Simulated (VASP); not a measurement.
# BN (F-43m) in VASP: notebook

Runs on BN. Level: LDA. Tasks: single point, relaxation of the atoms.

All numbers are computed with VASP 6.6.1; they aren't measurements. Logs are shortened: lines on timing, memory, paths and dates and some standing lists are left out, and cuts for length are marked.

### 1 The cell of the first run

Symmetry: F-43m, No. 216, cubic system. The conventional cell has a = 3.544 Å, b = 3.544 Å, c = 3.544 Å, α = 90.00°, β = 90.00°, γ = 90.00°. B (site symmetry -43m) has 4 N at 1.53 Å within 2.0 Å. N (site symmetry -43m) has 4 B at 1.53 Å within 2.0 Å.

### 2 Single point, LDA (strained cell)

Contents of INCAR:

```
PREC     = Accurate       # precision mode
ENCUT    = 600            # plane-wave cutoff, eV
EDIFF    = 1E-6           # SCF threshold, eV
ISMEAR   = 0              # smearing method
SIGMA    = 0.02           # smearing width, eV
LREAL    = False          # projectors in reciprocal space
LASPH    = True           # aspherical terms in the spheres
NELM     = 120            # most SCF steps
ALGO     = Normal         # electronic algorithm
ISIF     = 2              # what is computed and relaxed
LWAVE    = False          # write WAVECAR
LCHARG   = True           # write CHGCAR
LELF     = True           # ELF
LVHAR    = True         
NBANDS   = 11             # bands
GGA_COMPAT= False
```

Contents of KPOINTS:

```
regular mesh
0
Gamma
  10 10 10
```

Contents of POSCAR:

```
BN
1.0
    0.0000000000      1.7720054280      1.7720054280
    1.7720054280      0.0000000000      1.7720054280
    1.7720054280      1.7720054280      0.0000000000
B N
1 1
Direct
    0.0000000000      0.0000000000      0.0000000000
    0.2500000000      0.2500000000      0.2500000000
```

Potentials or basis: VASP PAW LDA potentials, release 64 (B, N).

The run is started by

```sh
$ cat potpaw_LDA.64/B/POTCAR potpaw_LDA.64/N/POTCAR > POTCAR
$ mpirun -np 1 vasp_std > vasp.out
```

OUTCAR:

```text
PREC = Accurate
   ENCUT = 600
   EDIFF = 1E-6
   ISMEAR = 0
   LREAL = False
   LASPH = True
   NELM = 120
   ISIF = 2

 ion  position               nearest neighbor table
   1  0.000  0.000  0.000-   2 1.53   2 1.53   2 1.53   2 1.53
   2  0.250  0.250  0.250-   1 1.53   1 1.53   1 1.53   1 1.53

  LATTYP: Found a face centered cubic cell.
 ALAT       =     3.5440108560

  Lattice vectors:

 A1 = (   0.0000000000,   1.7720054280,   1.7720054280)
 A2 = (   1.7720054280,   0.0000000000,   1.7720054280)
 A3 = (   1.7720054280,   1.7720054280,   0.0000000000)

Analysis of symmetry for initial positions (statically):
=====================================================================
 Subroutine PRICEL returns:
 Original cell was already a primitive cell.

 Routine SETGRP: Setting up the symmetry group for a
 face centered cubic supercell.

 Subroutine GETGRP returns: Found 24 space group operations
 (whereof 24 operations were pure point group operations)
 out of a pool of 48 trial point group operations.

The static configuration has the point symmetry T_d .

Analysis of symmetry for dynamics (positions and initial velocities):
=====================================================================
 Subroutine PRICEL returns:
 Original cell was already a primitive cell.

 Routine SETGRP: Setting up the symmetry group for a
 face centered cubic supercell.

 Subroutine GETGRP returns: Found 24 space group operations
 (whereof 24 operations were pure point group operations)
 out of a pool of 48 trial point group operations.

The dynamic configuration has the point symmetry T_d .

 Subroutine INISYM returns: Found 24 space group operations
 (whereof 24 operations are pure point group operations),
 and found     1 'primitive' translations

----------------------------------------------------------------------------------------

                                     Primitive cell

  volume of cell :      11.1282

  direct lattice vectors                    reciprocal lattice vectors
     0.000000000  1.772005428  1.772005428    -0.282166179  0.282166179  0.282166179
     1.772005428  0.000000000  1.772005428     0.282166179 -0.282166179  0.282166179
     1.772005428  1.772005428  0.000000000     0.282166179  0.282166179 -0.282166179

  length of vectors
     2.505994109  2.505994109  2.505994109     0.488726157  0.488726157  0.488726157

  position of ions in fractional coordinates (direct lattice)
     0.000000000  0.000000000  0.000000000
     0.250000000  0.250000000  0.250000000

  ion indices of the primitive-cell ions
   primitive index   ion index
                 1           1
                 2           2

----------------------------------------------------------------------------------------

 KPOINTS: regular mesh

Automatic generation of k-mesh.
 Grid dimensions read from file:
 generate k-points for:   10   10   10

 Generating k-lattice:

  Cartesian coordinates                     Fractional coordinates (reciprocal lattice)
    -0.028216618  0.028216618  0.028216618     0.100000000  0.000000000  0.000000000
     0.028216618 -0.028216618  0.028216618     0.000000000  0.100000000  0.000000000
     0.028216618  0.028216618 -0.028216618     0.000000000  0.000000000  0.100000000

  Length of vectors
     0.048872616  0.048872616  0.048872616

  Shift w.r.t. Gamma in fractional coordinates (k-lattice)
     0.000000000  0.000000000  0.000000000

 Subroutine IBZKPT returns following result:
 ===========================================

 Found     47 irreducible k-points:

 Following reciprocal coordinates:
            Coordinates               Weight
  0.000000  0.000000  0.000000      1.000000
  0.100000  0.000000  0.000000      8.000000
  0.200000  0.000000  0.000000      8.000000
  0.300000  0.000000  0.000000      8.000000
  0.400000  0.000000  0.000000      8.000000
  0.500000  0.000000  0.000000      4.000000
[... 16 lines left out ...]
  0.300000  0.300000  0.000000      6.000000
  0.400000  0.300000  0.000000     24.000000
 [... further k-points ...]
   k-points           NKPTS =     47   k-points in BZ     NKDIM =     47   number of bands    NBANDS=     11
   number of dos      NEDOS =    301   number of ions     NIONS =      2
   total plane-waves  NPLWV =   8000
   dimension x,y,z NGX =    20 NGY =   20 NGZ =   20
   dimension x,y,z NGXF=    40 NGYF=   40 NGZF=   40
   ions per type =               1   1
   NGX,Y,Z   is equivalent  to a cutoff of  13.27, 13.27, 13.27 a.u.
   NGXF,Y,Z  is equivalent  to a cutoff of  26.54, 26.54, 26.54 a.u.
 SYSTEM =  unknown system
   PREC   = accura    normal or accurate (medium, high low for compatibility)
   ISTART =      0    job   : 0-new  1-cont  2-samecut
   ICHARG =      2    charge: 1-file 2-atom 10-const
   ISPIN  =      1    spin polarized calculation?
   LNONCOLLINEAR =      F non collinear calculations
   LSORBIT =      F    spin-orbit coupling
   LASPH  =      T    aspherical Exc in radial PAW
   ENCUT  =  600.0 eV  44.10 Ry    6.64 a.u.   5.01  5.01  5.01*2*pi/ulx,y,z
   NELM   =    120;   NELMIN=  2; NELMDL= -5     # of ELM steps
   EDIFF  = 0.1E-05   stopping-criterion for ELM
   LREAL  =      F    real-space projection
   EDIFFG = 0.1E-04   stopping-criterion for IOM
   NSW    =      0    number of steps for IOM
   IBRION =     -1    ionic relax: 0-MD 1-quasi-New 2-CG
   NFREE  =      0    steps in history (QN), initial steepest desc. (CG)
   ISIF   =      2    stress and relaxation
   ISYM   =      2    0-nonsym 1-usesym 2-fastsym
   POTIM  = 0.5000    time-step for ionic-motion
   TEBEG  =    0.0;   TEEND  =   0.0 temperature during run
   PSTRESS=    0.0 pullay stress
   NELECT =       8.0000    total number of electrons
   NUPDOWN=      -1.0000    fix difference up-down
   EMIN   =  10.00;   EMAX   =-10.00  energy-range for DOS
   EFERMI =   0.00;   METHOD = LEGACY
   ISMEAR =     0;   SIGMA  =   0.02  broadening in eV -4-tet -1-fermi 0-gaus
   EFERMI_NEDOS =   21; number of points for ismear=-14 and -15
   IALGO  =     38    algorithm
   IMIX   =      4    mixing-type and parameters
     AMIX     =   0.40;   BMIX     =  1.00
     AMIX_MAG =   1.60;   BMIX_MAG =  1.00
  volume/ion in A,a.u.               =       5.56        37.55
  Fermi-wavevector in a.u.,A,eV,Ry     =   1.466549  2.771375 29.262930  2.150765
  Thomas-Fermi vector in A             =   2.582273
   LORBIT       =      0    0 simple, 1 ext, 2 COOP (PROOUT), +10 PAW based schemes
   GGA     = CA    functional components
   LHFCALC =     F    Hartree Fock is set to
   AEXX    =    0.0000 exact exchange contribution
   IVDW    =     0    specifies the selected vdW correction
   LEPSILON=     F    determine dielectric tensor
   LRPA    =     F    only Hartree local field effects (RPA)
 non-spin polarized calculation
 Gauss-broadening in eV      SIGMA  =   0.02
  energy-cutoff  :      600.00
  volume of cell :       11.13
 maximum number of plane-waves:       388
   NGX =  9   NGY =  9   NGZ =  9

 number of electron       7.9999999 magnetization

 Free energy of the ion-electron system (eV)
  ---------------------------------------------------
  ext. energy  EPLUGINS =         0.00000000
  ---------------------------------------------------
  free energy    TOTEN  =       -19.39965628 eV

  energy without entropy =      -19.39965628  energy(sigma->0) =      -19.39965628

 E-fermi :   8.3523     XC(G=0): -13.3932

 val. band max:        8.1512317016   @ k =   0.0000   0.0000   0.0000
 cond. band min:      12.5628823790   @ k =   0.5000   0.5000   0.0000
 fundamental gap:      4.4116506774
 Fermi energy:         8.3523008649

 k-point     1 :       0.0000    0.0000    0.0000
  band No.  band energies     occupation
      1     -12.6079      2.00000
      2       8.1512      2.00000
      3       8.1512      2.00000
      4       8.1512      2.00000
      5      17.1155      0.00000
      6      17.1155      0.00000
      7      17.1155      0.00000
      8      19.5736      0.00000
      9      33.7805      0.00000
     10      36.6819      0.00000
     11      36.6819      0.00000

 k-point     2 :       0.1000    0.0000    0.0000
  band No.  band energies     occupation
      1     -12.3527      2.00000
      2       6.8374      2.00000
      3       7.8775      2.00000
      4       7.8776      2.00000
      5      17.5235      0.00000
      6      17.5257      0.00000
      7      17.5258      0.00000
      8      20.2717      0.00000
      9      33.2149      0.00000
     10      33.8232      0.00000
     11      33.8232      0.00000

 k-point     3 :       0.2000    0.0000    0.0000
  band No.  band energies     occupation
      1     -11.5983      2.00000
      2       4.0159      2.00000
      3       7.2674      2.00000
      4       7.2675      2.00000
      5      18.1260      0.00000
      6      18.3649      0.00000
      7      18.3649      0.00000
      8      21.7596      0.00000
      9      32.2835      0.00000
     10      32.2835      0.00000
     11      32.2960      0.00000

 k-point     4 :       0.3000    0.0000    0.0000
  band No.  band energies     occupation
      1     -10.3963      2.00000
      2       0.9212      2.00000
      3       6.6546      2.00000
      4       6.6546      2.00000
      5      18.6531      0.00000
      6      18.9396      0.00000
      7      18.9396      0.00000
      8      22.9558      0.00000
      9      31.8749      0.00000
     10      32.5801      0.00000
     11      32.5801      0.00000

 k-point     5 :       0.4000    0.0000    0.0000
  band No.  band energies     occupation
      1      -8.9324      2.00000
      2      -1.7926      2.00000
      3       6.2347      2.00000
      4       6.2347      2.00000
      5      19.0229      0.00000
      6      19.0620      0.00000
      7      19.0620      0.00000
      8      23.5809      0.00000
      9      31.9688      0.00000
     10      34.3741      0.00000
     11      34.3741      0.00000
[... 211 lines left out ...]
 k-point    21 :      -0.3000    0.2000    0.0000
  band No.  band energies     occupation
      1      -8.6527      2.00000
      2      -0.3638      2.00000
      3       2.9277      2.00000
      4       5.9338      2.00000
      5      18.1376      0.00000
      6      20.4674      0.00000
      7      21.2246      0.00000
      8      23.7071      0.00000
      9      30.1957      0.00000
     10      30.9802      0.00000
     11      35.8617      0.00000

 k-point    22 :      -0.2000    0.2000    0.0000
  band No.  band energies     occupation
      1      -9.9993      2.00000
      2       1.7675      2.00000
      3       3.6380      2.00000
      4       6.7705      2.00000
      5      19.0340      0.00000
      6      19.3847      0.00000
      7      20.0960      0.00000
      8      22.6551      0.00000
      9      29.7837      0.00000
     10      30.8947      0.00000
     11      35.9658      0.00000

 k-point    23 :       0.3000    0.3000    0.0000
  band No.  band energies     occupation
      1      -9.6774      2.00000
      2       2.8721      2.00000
      3       4.2355      2.00000
      4       4.2355      2.00000
      5      14.3756      0.00000
      6      19.2513      0.00000
      7      23.3873      0.00000
      8      23.3873      0.00000
      9      27.6064      0.00000
     10      36.5495      0.00000
     11      40.9486      0.00000

 k-point    24 :       0.4000    0.3000    0.0000
  band No.  band energies     occupation
      1      -8.5942      2.00000
      2       1.1990      2.00000
      3       3.3605      2.00000
      4       3.8033      2.00000
      5      14.3123      0.00000
      6      19.0654      0.00000
      7      24.2630      0.00000
      8      24.2729      0.00000
      9      28.5505      0.00000
     10      36.2224      0.00000
     11      40.8126      0.00000

 [... further k-points ...]

------------------------ aborting loop because EDIFF is reached ----------------------------------------

  FORCE on cell =-STRESS in cart. coord.  units (eV):
  Direction    XX          YY          ZZ          XY          YZ          ZX
  --------------------------------------------------------------------------------------
  -------------------------------------------------------------------------------------
  Total        0.9698766      0.9698766      0.9698766      0.0000000      0.0000000      0.0000000
  in kB      139.6374575    139.6374575    139.6374575      0.0000000      0.0000000      0.0000000
  external PRESSURE =     139.6374575 kB  Pullay stress =       0.0000000 kB

 VOLUME and BASIS-vectors are now :
 -----------------------------------------------------------------------------
  energy-cutoff  :      600.00
  volume of cell :       11.13
      direct lattice vectors                 reciprocal lattice vectors
     0.000000000  1.772005428  1.772005428    -0.282166179  0.282166179  0.282166179
     1.772005428  0.000000000  1.772005428     0.282166179 -0.282166179  0.282166179
     1.772005428  1.772005428  0.000000000     0.282166179  0.282166179 -0.282166179

 POSITION                                       TOTAL-FORCE (eV/Angst)
 -----------------------------------------------------------------------------------
      0.00000      0.00000      0.00000        -0.000000     -0.000000      0.000000
      0.88600      0.88600      0.88600         0.000000      0.000000     -0.000000
 -----------------------------------------------------------------------------------
    total drift:                               -0.000000     -0.000000     -0.000000

  FREE ENERGIE OF THE ION-ELECTRON SYSTEM (eV)
  ---------------------------------------------------
  free  energy   TOTEN  =       -19.3996562824 eV

  energy  without entropy=      -19.3996562824  energy(sigma->0) =      -19.39965628
```

It took 3.2 s on 1 thread of Intel Xeon 8259CL, shared host; peak memory 0.12 GiB.

What came out:

```yaml
Free_energy: -19.3997 eV
Pressure: 14.0 GPa
Band_gap_on_the_k_mesh: 4.41 eV (least direct gap 8.96 eV)
```

Caveat: the cell differs from its parent crystal (strained cell); the cell stands under pressure.

### 3 Single point, LDA

Contents of INCAR:

```
SYSTEM = BN
PREC     = Accurate       ! precision mode
ENCUT    = 600            ! plane-wave cutoff, eV
EDIFF    = 1E-6           ! SCF threshold, eV
ISMEAR   = 0              ! smearing method
SIGMA    = 0.01           ! smearing width, eV
LREAL    = .False.        ! projectors in reciprocal space
LASPH    = .True.         ! aspherical terms in the spheres
NELM     = 120            ! most SCF steps
ALGO     = Normal         ! electronic algorithm
ISIF     = 2              ! what is computed and relaxed
LWAVE    = .False.        ! write WAVECAR
LCHARG   = .False.        ! write CHGCAR
GGA      = CA             ! functional
NBANDS   = 11             ! bands
GGA_COMPAT= .False.
```

Contents of KPOINTS:

```
Automatic mesh
0
Gamma
  10 10 10
  0 0 0
```

POSCAR is that of step 2.

Potentials or basis: VASP PAW LDA potentials, release 64 (B, N).

The run is started by

```sh
$ cat potpaw_LDA.64/B/POTCAR potpaw_LDA.64/N/POTCAR > POTCAR
$ mpirun -np 1 vasp_std > vasp.out
```

Wall time 4.5 s (1 thread of Intel Xeon 8259CL, shared host); peak memory 0.11 GiB.

It converged, with:

```
Free energy            : -19.3997 eV
Pressure               : 14.0 GPa
Band gap on the k mesh : 4.41 eV (least direct gap 8.96 eV)
```

Levels at points of the mesh, in eV from the valence-band top:
```tsv
k point	band 1	band 2	band 3	band 4	band 5	band 6	band 7	band 8	band 9
(0.00, 0.00, 0.00)	-20.76	0.00	0.00	0.00	8.96	8.96	8.96	11.42	25.63
(0.50, 0.00, 0.00)	-16.19	-11.27	-2.06	-2.06	10.89	10.89	11.00	15.62	23.97
(0.50, 0.50, 0.00)	-14.73	-9.28	-5.23	-5.23	4.41	9.48	18.62	18.62	21.55
```

Caveat: the cell stands under pressure.

### 4 Single point, LDA

Contents of INCAR:

```
SYSTEM = BN
PREC = Accurate
ENCUT = 600
EDIFF = 1E-6
ISMEAR = 0
SIGMA = 0.01
LREAL = .False.
LASPH = .True.
NELM = 120
ALGO = Normal
ISIF = 2
LWAVE = .False.
LCHARG = .False.
NBANDS = 11
GGA_COMPAT = .False.
```

KPOINTS is that of step 3.

POSCAR is that of step 3.

The run is started by

```sh
$ cat potpaw_LDA.64/B/POTCAR potpaw_LDA.64/N/POTCAR > POTCAR
$ mpirun -np 1 vasp_std > vasp.out
```

Wall time 2.9 s (1 thread of Intel Xeon 8259CL, shared host); peak memory 0.12 GiB.

Results (log left out):

| Item | Value |
| --- | --- |
| Free energy | -19.3997 eV |
| Pressure | 14.0 GPa |
| Band gap on the k mesh | 4.41 eV (least direct gap 8.96 eV) |

Levels at points of the mesh, in eV from the valence-band top:
| k point | band 1 | band 2 | band 3 | band 4 | band 5 | band 6 | band 7 | band 8 | band 9 |
| --- | --- | --- | --- | --- | --- | --- | --- | --- | --- |
| (0.00, 0.00, 0.00) | -20.76 | 0.00 | 0.00 | 0.00 | 8.96 | 8.96 | 8.96 | 11.42 | 25.63 |
| (0.50, 0.00, 0.00) | -16.19 | -11.27 | -2.06 | -2.06 | 10.89 | 10.89 | 11.00 | 15.62 | 23.97 |
| (0.50, 0.50, 0.00) | -14.73 | -9.28 | -5.23 | -5.23 | 4.41 | 9.48 | 18.62 | 18.62 | 21.55 |

Caveat: the cell stands under pressure. A k mesh can miss the band edges.

[end of part 1 of 2]
